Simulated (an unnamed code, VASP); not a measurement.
**SiC in VASP and in the unnamed code**

INCAR

```
PREC = Accurate
ENCUT = 520
EDIFF = 1E-6
ISMEAR = -1
SIGMA = 0.05
LREAL = F
LASPH = T
NELM = 100
ALGO = Normal
ISIF = 2
LWAVE = F
LCHARG = F
GGA = VW
NBANDS = 36
```

File KPOINTS:

```
regular mesh
0
Gamma
  10 10 2
```

POSCAR

```
SiC
1.0
    3.0950000000      0.0000000000      0.0000000000
   -1.5475000000      2.6803486247      0.0000000000
    0.0000000000      0.0000000000     15.1700000000
Si C
6 6
Direct
    0.6666666667      0.3333333333      0.4583000000
    0.3333333333      0.6666666667      0.9583000000
    0.6666666667      0.3333333333      0.7917000000
    0.3333333333      0.6666666667      0.2917000000
    0.0000000000      0.0000000000      0.6250000000
    0.0000000000      0.0000000000      0.1250000000
    0.6666666667      0.3333333333      0.3333000000
    0.3333333333      0.6666666667      0.8333000000
    0.6666666667      0.3333333333      0.6667000000
    0.3333333333      0.6666666667      0.1667000000
    0.0000000000      0.0000000000      0.5000000000
    0.0000000000      0.0000000000      0.0000000000
```

File input.yaml:

```yaml
crystal:
  lattice:
    - [3.095, 0.0, 0.0]
    - [-1.5475, 2.6803486247, 0.0]
    - [0.0, 0.0, 15.17]
  atoms:
    - { symbol: Si, position: [0.6666666667, 0.3333333333, 0.4583] }
    - { symbol: Si, position: [0.3333333333, 0.6666666667, 0.9583] }
    - { symbol: Si, position: [0.6666666667, 0.3333333333, 0.7917] }
    - { symbol: Si, position: [0.3333333333, 0.6666666667, 0.2917] }
    - { symbol: Si, position: [0.0, 0.0, 0.625] }
    - { symbol: Si, position: [0.0, 0.0, 0.125] }
    - { symbol: C, position: [0.6666666667, 0.3333333333, 0.3333] }
    - { symbol: C, position: [0.3333333333, 0.6666666667, 0.8333] }
    - { symbol: C, position: [0.6666666667, 0.3333333333, 0.6667] }
    - { symbol: C, position: [0.3333333333, 0.6666666667, 0.1667] }
    - { symbol: C, position: [0.0, 0.0, 0.5] }
    - { symbol: C, position: [0.0, 0.0, 0.0] }
hamiltonian:
  xc: { exchange: slater, correlation: vwn5 }
  pseudopotentials: { kind: paw }
kpoints:
  mp_grid: { grid: [10, 10, 2] }
  band_path:
    path:
      - [[0.0, 0.0, 0.0], [0.5, 0.0, 0.0], [0.3333333333, 0.3333333333, 0.0], [0.0, 0.0, 0.0], [0.0, 0.0, 0.5], [0.5, 0.0, 0.5], [0.3333333333, 0.3333333333, 0.5], [0.0, 0.0, 0.5]]
      - [[0.5, 0.0, 0.5], [0.5, 0.0, 0.0]]
      - [[0.3333333333, 0.3333333333, 0.0], [0.3333333333, 0.3333333333, 0.5]]
    npoints: 10
scf:
  occupations: { method: fermi_dirac, width: 0.05 }
  n_extra_bands: 30
output:
  forces: true
  stress: true
  eigenvalues: true
  fatbands: false
  write_density: true
  write_potential: true
  elf: true
  volumetric_format: npy
```

Alike in both runs: functional SVWN5; k mesh 10 × 10 × 2; occupations fermi-dirac, width 0.05 eV; no spin polarisation.

|  | VASP | unnamed code |
| --- | --- | --- |
| version | VASP 6.6.1 | unnamed code |
| potentials or method | VASP PAW PBE potentials, release 64 (Si, C) | unnamed-code PAW |
| plane-wave cutoff (eV) | 520 | 420 |
| valence electrons in the cell | 48 | 48 |
| task | single point | band structure |

```csv
,VASP,unnamed code,unnamed code less VASP
gap on the k mesh at the Fermi level (eV),1.98,1.98,+0.004
least direct gap on the mesh (eV),3.08,3.07,-0.006
pressure (GPa),-6.2,-7.4,-1.25
"traceless stress, the component that is largest in VASP (GPa)",0.54,0.52,-0.012
rms of the force components (eV/Å),0.039,0.039,0.0000
```

VASP's potentials were made for PBE, not for SVWN5. Atom by atom the forces differ by 0.001 eV/Å (rms over components).

How long it took:

- unnamed code: 24 s of wall time on 2 threads of an Arm Neoverse V2, started by `dft run input.yaml --threads 2 --pin off --max-ram 5120MiB --backend cpu --events-out ev --progress --plain --runs-dir out`.

Each run was timed once on a shared host, so it is rough. A run may also have computed things that aren't shown. The unnamed code was a development build. These times show the scale of the cost.
